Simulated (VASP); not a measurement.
# NaAl (CsCl type) (Pm-3m) in VASP: further runs

NaAl (CsCl type) is run at these levels: LDA; tasks: single point, relaxation of cell and atoms.

Program: VASP 6.6.1. These are calculated values, not measurements. Logs are shortened: lines on timing, memory, paths and dates and some standing lists are left out, and cuts for length are marked.

## (1) The cell of the first run

It takes space group Pm-3m (No. 221, cubic). Conventional cell: a = 3.518 Å, b = 3.518 Å, c = 3.518 Å, α = 90.00°, β = 90.00°, γ = 90.00°. Na (site symmetry m-3m) has 8 Al at 3.05 Å and 6 Na at 3.52 Å within 4.0 Å. Al (site symmetry m-3m) has 8 Na at 3.05 Å and 6 Al at 3.52 Å within 4.0 Å.

## (2) Single point, LDA

INCAR

```
SYSTEM = NaAl
PREC = Accurate
ENCUT = 500
EDIFF = 1E-6
ISMEAR = -1
SIGMA = 0.05
LREAL = .False.
LASPH = .True.
NELM = 120
ALGO = Normal
ISIF = 2
LWAVE = .False.
LCHARG = .False.
NBANDS = 12
GGA_COMPAT = .False.
```

KPOINTS

```
regular mesh
0
Gamma
  11 11 11
  0 0 0
```

POSCAR

```
NaAl
1.0
    3.5180232768      0.0000000000      0.0000000000
    0.0000000000      3.5180232768      0.0000000000
    0.0000000000      0.0000000000      3.5180232768
Na Al
1 1
Direct
    0.0000000000      0.0000000000      0.0000000000
    0.5000000000      0.5000000000      0.5000000000
```

Potentials or basis: VASP PAW LDA potentials, release 64 (Na_pv, Al).

On the command line:

```sh
$ cat potpaw_LDA.64/Na_pv/POTCAR potpaw_LDA.64/Al/POTCAR > POTCAR
$ mpirun -np 1 vasp_std > vasp.out
```

OUTCAR:

```text
SYSTEM = NaAl
   PREC = Accurate
   ENCUT = 500
   EDIFF = 1E-6
   ISMEAR = -1
   LREAL = .False.
   LASPH = .True.
   NELM = 120
   ISIF = 2

 ion  position               nearest neighbor table
   1  0.000  0.000  0.000-   2 3.05   2 3.05   2 3.05   2 3.05   2 3.05   2 3.05   2 3.05   2 3.05

   2  0.500  0.500  0.500-   1 3.05   1 3.05   1 3.05   1 3.05   1 3.05   1 3.05   1 3.05   1 3.05

  LATTYP: Found a simple cubic cell.
 ALAT       =     3.5180232768

  Lattice vectors:

 A1 = (   3.5180232768,   0.0000000000,   0.0000000000)
 A2 = (   0.0000000000,   3.5180232768,   0.0000000000)
 A3 = (   0.0000000000,   0.0000000000,   3.5180232768)

Analysis of symmetry for initial positions (statically):
=====================================================================
 Subroutine PRICEL returns:
 Original cell was already a primitive cell.

 Routine SETGRP: Setting up the symmetry group for a
 simple cubic supercell.

 Subroutine GETGRP returns: Found 48 space group operations
 (whereof 48 operations were pure point group operations)
 out of a pool of 48 trial point group operations.

The static configuration has the point symmetry O_h .

Analysis of symmetry for dynamics (positions and initial velocities):
=====================================================================
 Subroutine PRICEL returns:
 Original cell was already a primitive cell.

 Routine SETGRP: Setting up the symmetry group for a
 simple cubic supercell.

 Subroutine GETGRP returns: Found 48 space group operations
 (whereof 48 operations were pure point group operations)
 out of a pool of 48 trial point group operations.

The dynamic configuration has the point symmetry O_h .

 Subroutine INISYM returns: Found 48 space group operations
 (whereof 48 operations are pure point group operations),
 and found     1 'primitive' translations

----------------------------------------------------------------------------------------

                                     Primitive cell

  volume of cell :      43.5408

  direct lattice vectors                    reciprocal lattice vectors
     3.518023277  0.000000000  0.000000000     0.284250535  0.000000000  0.000000000
     0.000000000  3.518023277  0.000000000     0.000000000  0.284250535  0.000000000
     0.000000000  0.000000000  3.518023277     0.000000000  0.000000000  0.284250535

  length of vectors
     3.518023277  3.518023277  3.518023277     0.284250535  0.284250535  0.284250535

  position of ions in fractional coordinates (direct lattice)
     0.000000000  0.000000000  0.000000000
     0.500000000  0.500000000  0.500000000

  ion indices of the primitive-cell ions
   primitive index   ion index
                 1           1
                 2           2

----------------------------------------------------------------------------------------

 KPOINTS: regular mesh

Automatic generation of k-mesh.
 Grid dimensions read from file:
 generate k-points for:   11   11   11

 Generating k-lattice:

  Cartesian coordinates                     Fractional coordinates (reciprocal lattice)
     0.025840958  0.000000000  0.000000000     0.090909091  0.000000000  0.000000000
     0.000000000  0.025840958  0.000000000     0.000000000  0.090909091  0.000000000
     0.000000000  0.000000000  0.025840958     0.000000000  0.000000000  0.090909091

  Length of vectors
     0.025840958  0.025840958  0.025840958

  Shift w.r.t. Gamma in fractional coordinates (k-lattice)
     0.000000000  0.000000000  0.000000000

 Subroutine IBZKPT returns following result:
 ===========================================

 Found     56 irreducible k-points:

 Following reciprocal coordinates:
            Coordinates               Weight
  0.000000  0.000000  0.000000      1.000000
  0.090909  0.000000  0.000000      6.000000
  0.181818  0.000000  0.000000      6.000000
  0.272727  0.000000  0.000000      6.000000
  0.363636  0.000000  0.000000      6.000000
  0.454545  0.000000  0.000000      6.000000
[... 16 lines left out ...]
  0.181818  0.090909  0.090909     24.000000
  0.272727  0.090909  0.090909     24.000000
 [... further k-points ...]
   k-points           NKPTS =     56   k-points in BZ     NKDIM =     56   number of bands    NBANDS=     12
   number of dos      NEDOS =    301   number of ions     NIONS =      2
   total plane-waves  NPLWV =  21952
   dimension x,y,z NGX =    28 NGY =   28 NGZ =   28
   dimension x,y,z NGXF=    56 NGYF=   56 NGZF=   56
   ions per type =               1   1
   NGX,Y,Z   is equivalent  to a cutoff of  13.23, 13.23, 13.23 a.u.
   NGXF,Y,Z  is equivalent  to a cutoff of  26.46, 26.46, 26.46 a.u.
 SYSTEM =  NaAl
   PREC   = accura    normal or accurate (medium, high low for compatibility)
   ISTART =      0    job   : 0-new  1-cont  2-samecut
   ICHARG =      2    charge: 1-file 2-atom 10-const
   ISPIN  =      1    spin polarized calculation?
   LNONCOLLINEAR =      F non collinear calculations
   LSORBIT =      F    spin-orbit coupling
   LASPH  =      T    aspherical Exc in radial PAW
   ENCUT  =  500.0 eV  36.75 Ry    6.06 a.u.   6.41  6.41  6.41*2*pi/ulx,y,z
   NELM   =    120;   NELMIN=  2; NELMDL= -5     # of ELM steps
   EDIFF  = 0.1E-05   stopping-criterion for ELM
   LREAL  =      F    real-space projection
   EDIFFG = 0.1E-04   stopping-criterion for IOM
   NSW    =      0    number of steps for IOM
   IBRION =     -1    ionic relax: 0-MD 1-quasi-New 2-CG
   NFREE  =      0    steps in history (QN), initial steepest desc. (CG)
   ISIF   =      2    stress and relaxation
   ISYM   =      2    0-nonsym 1-usesym 2-fastsym
   POTIM  = 0.5000    time-step for ionic-motion
   TEBEG  =    0.0;   TEEND  =   0.0 temperature during run
   PSTRESS=    0.0 pullay stress
   NELECT =      10.0000    total number of electrons
   NUPDOWN=      -1.0000    fix difference up-down
   EMIN   =  10.00;   EMAX   =-10.00  energy-range for DOS
   EFERMI =   0.00;   METHOD = LEGACY
   ISMEAR =    -1;   SIGMA  =   0.05  broadening in eV -4-tet -1-fermi 0-gaus
   EFERMI_NEDOS =   21; number of points for ismear=-14 and -15
   IALGO  =     38    algorithm
   IMIX   =      4    mixing-type and parameters
     AMIX     =   0.40;   BMIX     =  1.00
     AMIX_MAG =   1.60;   BMIX_MAG =  1.00
  volume/ion in A,a.u.               =      21.77       146.91
  Fermi-wavevector in a.u.,A,eV,Ry     =   1.002558  1.894560 13.675519  1.005122
  Thomas-Fermi vector in A             =   2.135053
   LORBIT       =      0    0 simple, 1 ext, 2 COOP (PROOUT), +10 PAW based schemes
   GGA     = CA    functional components
   LHFCALC =     F    Hartree Fock is set to
   AEXX    =    0.0000 exact exchange contribution
   IVDW    =     0    specifies the selected vdW correction
   LEPSILON=     F    determine dielectric tensor
   LRPA    =     F    only Hartree local field effects (RPA)
 non-spin polarized calculation
  energy-cutoff  :      500.00
  volume of cell :       43.54
 maximum number of plane-waves:      1141
 NGX is ok and might be reduce to    28

 number of electron      10.0000000 magnetization

 number of electron       9.9999995 magnetization

 Free energy of the ion-electron system (eV)
  ---------------------------------------------------
  ext. energy  EPLUGINS =         0.00000000
  ---------------------------------------------------
  free energy    TOTEN  =        -5.01092937 eV

  energy without entropy =       -5.00203199  energy(sigma->0) =       -5.00648068

 E-fermi :   3.1316     XC(G=0):  -8.9294

 val. band max:        3.0958643540   @ k =   0.4545   0.4545   0.3636
 cond. band min:       3.1675543399   @ k =   0.2727   0.2727   0.0909
 fundamental gap:      0.0716899859
 Fermi energy:         3.1316419046

 k-point     1 :       0.0000    0.0000    0.0000
  band No.  band energies     occupation
      1     -20.6383      2.00000
      2     -20.6383      2.00000
      3     -20.6383      2.00000
      4      -4.0170      2.00000
      5       6.9317      0.00000
      6       6.9317      0.00000
      7       6.9317      0.00000
      8       7.8698      0.00000
      9       7.8698      0.00000
     10      11.1996      0.00000
     11      16.7281      0.00000
     12      16.7281      0.00000

 k-point     2 :       0.0909    0.0000    0.0000
  band No.  band energies     occupation
      1     -20.6420      2.00000
      2     -20.6380      2.00000
      3     -20.6380      2.00000
      4      -3.9209      2.00000
      5       5.6408      0.00000
      6       6.9984      0.00000
      7       6.9984      0.00000
      8       7.9642      0.00000
      9       8.9701      0.00000
     10      11.6383      0.00000
     11      15.9593      0.00000
     12      15.9593      0.00000

 k-point     3 :       0.1818    0.0000    0.0000
  band No.  band energies     occupation
      1     -20.6518      2.00000
      2     -20.6371      2.00000
      3     -20.6371      2.00000
      4      -3.6362      2.00000
      5       4.0270      0.00000
      6       7.1929      0.00000
      7       7.1929      0.00000
      8       8.2450      0.00000
      9       9.9415      0.00000
     10      12.9986      0.00000
     11      14.6326      0.00000
     12      14.6326      0.00000

 k-point     4 :       0.2727    0.0000    0.0000
  band No.  band energies     occupation
      1     -20.6647      2.00000
      2     -20.6359      2.00000
      3     -20.6359      2.00000
      4      -3.1768      2.00000
      5       2.5325      1.99999
      6       7.4941      0.00000
      7       7.4941      0.00000
      8       8.7028      0.00000
      9      10.6460      0.00000
     10      13.3737      0.00000
     11      13.3737      0.00000
     12      14.5065      0.00000

 k-point     5 :       0.3636    0.0000    0.0000
  band No.  band energies     occupation
      1     -20.6764      2.00000
      2     -20.6349      2.00000
      3     -20.6349      2.00000
      4      -2.5836      2.00000
      5       1.2394      2.00000
      6       7.8462      0.00000
      7       7.8462      0.00000
      8       9.3053      0.00000
      9      11.3181      0.00000
     10      12.3587      0.00000
     11      12.3587      0.00000
     12      13.1211      0.00000
[... 228 lines left out ...]
      1     -20.6762      2.00000
      2     -20.6760      2.00000
      3     -20.6303      2.00000
      4      -0.1779      2.00000
      5       2.0343      2.00000
      6       2.0861      2.00000
      7       5.1831      0.00000
      8       9.6148      0.00000
      9      12.5864      0.00000
     10      12.6551      0.00000
     11      12.8104      0.00000
     12      14.5999      0.00000

 k-point    22 :       0.0909    0.0909    0.0909
  band No.  band energies     occupation
      1     -20.6418      2.00000
      2     -20.6410      2.00000
      3     -20.6410      2.00000
      4      -3.7297      2.00000
      5       5.6304      0.00000
      6       5.6304      0.00000
      7       6.2763      0.00000
      8       9.6836      0.00000
      9       9.6836      0.00000
     10      12.2375      0.00000
     11      14.9719      0.00000
     12      14.9719      0.00000

 k-point    23 :       0.1818    0.0909    0.0909
  band No.  band energies     occupation
      1     -20.6511      2.00000
      2     -20.6406      2.00000
      3     -20.6401      2.00000
      4      -3.4470      2.00000
      5       4.1737      0.00000
      6       5.8552      0.00000
      7       6.3630      0.00000
      8       9.9243      0.00000
      9      10.9119      0.00000
     10      13.1031      0.00000
     11      13.4710      0.00000
     12      14.0643      0.00000

 k-point    24 :       0.2727    0.0909    0.0909
  band No.  band energies     occupation
      1     -20.6637      2.00000
      2     -20.6393      2.00000
      3     -20.6389      2.00000
      4      -2.9910      2.00000
      5       2.6981      1.99966
      6       6.2095      0.00000
      7       6.7026      0.00000
      8      10.2944      0.00000
      9      11.6679      0.00000
     10      12.1148      0.00000
     11      12.4622      0.00000
     12      15.2363      0.00000

 [... further k-points ...]

------------------------ aborting loop because EDIFF is reached ----------------------------------------

  FORCE on cell =-STRESS in cart. coord.  units (eV):
  Direction    XX          YY          ZZ          XY          YZ          ZX
  --------------------------------------------------------------------------------------
  -------------------------------------------------------------------------------------
  Total       -0.0027004     -0.0027004     -0.0027004     -0.0000000     -0.0000000      0.0000000
  in kB       -0.0993687     -0.0993687     -0.0993687     -0.0000000     -0.0000000      0.0000000
  external PRESSURE =      -0.0993687 kB  Pullay stress =       0.0000000 kB

 VOLUME and BASIS-vectors are now :
 -----------------------------------------------------------------------------
  energy-cutoff  :      500.00
  volume of cell :       43.54
      direct lattice vectors                 reciprocal lattice vectors
     3.518023277  0.000000000  0.000000000     0.284250535  0.000000000  0.000000000
     0.000000000  3.518023277  0.000000000     0.000000000  0.284250535  0.000000000
     0.000000000  0.000000000  3.518023277     0.000000000  0.000000000  0.284250535

 POSITION                                       TOTAL-FORCE (eV/Angst)
 -----------------------------------------------------------------------------------
      0.00000      0.00000      0.00000         0.000000      0.000000      0.000000
      1.75901      1.75901      1.75901         0.000000      0.000000      0.000000
 -----------------------------------------------------------------------------------
    total drift:                               -0.000000     -0.000000     -0.000000

  FREE ENERGIE OF THE ION-ELECTRON SYSTEM (eV)
  ---------------------------------------------------
  free  energy   TOTEN  =        -5.0109293675 eV

  energy  without entropy=       -5.0020319888  energy(sigma->0) =       -5.00648068
```

Wall time 25 s (1 thread of Intel Xeon 8259CL, shared host); peak memory 0.15 GiB.

What came out:

| Item | Value |
| --- | --- |
| Free energy | -5.0109 eV |
| Pressure | 0.0 GPa |
| Band gap on the k mesh | zero (bands 5 and 6 overlap by 4.85 eV) |

## (3) Relaxation of cell and atoms, LDA

This run uses another cell than the first one, of 24.86 Å³/atom.

INCAR

```
PREC = Accurate
ENCUT = 500
EDIFF = 1E-7
ISMEAR = -1
SIGMA = 0.05
LREAL = False
LASPH = True
NELM = 120
ALGO = Normal
ISIF = 3
LWAVE = False
LCHARG = False
IBRION = 2
NSW = 70
EDIFFG = -0.005
GGA_COMPAT = False
NELMIN = 4
```

KPOINTS

```
Automatic mesh
0
Gamma
  11 11 11
```

POSCAR

```
NaAl
1.0
    3.6769040991      0.0000000000      0.0000000000
    0.0000000000      3.6769040991      0.0000000000
    0.0000000000      0.0000000000      3.6769040991
Na Al
1 1
Direct
    0.0000000000      0.0000000000      0.0000000000
    0.5000000000      0.5000000000      0.5000000000
```

Potentials or basis: VASP PAW LDA potentials, release 64 (Na_pv, Al).

On the command line:

```sh
$ cat potpaw_LDA.64/Na_pv/POTCAR potpaw_LDA.64/Al/POTCAR > POTCAR
$ mpirun -np 1 vasp_std > vasp.out
```

It took 65 s on 1 thread of Intel Xeon 8259CL, shared host; peak memory 0.15 GiB.

It converged, with:

```
Free energy                           : -5.0114 eV
Relaxed volume                        : 21.76 Å³/atom
Relaxed cell                          : a = 3.517 Å, b = 3.517 Å, c = 3.517 Å, α = 90.00°, β = 90.00°, γ = 90.00°
Space group after relaxing (to 0.1 Å) : Pm-3m (No. 221)
Energy gained by relaxing             : 31.4 meV/atom
Ionic steps                           : 4
Pressure after relaxing               : 0.0 GPa
Band gap on the k mesh                : zero (bands 5 and 6 overlap by 4.85 eV)
```

The path:
```tsv
step	energy change (eV)	largest force (eV/Å)	pressure (GPa)	volume (Å³)
1	0.0000	0.0000	-2.91	49.71
2	-0.0462	0.0000	-1.68	46.54
3	-0.0625	0.0000	-0.24	43.91
4	-0.0627	0.0000	0.02	43.52
```

Final structure:
```
CELL_PARAMETERS angstrom
3.51736 0.00000 0.00000
0.00000 3.51736 0.00000
0.00000 0.00000 3.51736
ATOMIC_POSITIONS crystal
Na 0.00000 0.00000 0.00000
Al 0.50000 0.50000 0.50000
```

Levels at points of the mesh, in eV from the Fermi level:
| k point | band 1 | band 2 | band 3 | band 4 | band 5 | band 6 | band 7 | band 8 | band 9 |
| --- | --- | --- | --- | --- | --- | --- | --- | --- | --- |
| (0.00, 0.00, 0.00) | -23.77 | -23.77 | -23.77 | -7.15 | 3.80 | 3.80 | 3.80 | 4.74 | 4.74 |

The gap in the log of VASP goes by the Fermi energy; the results here count the filled bands.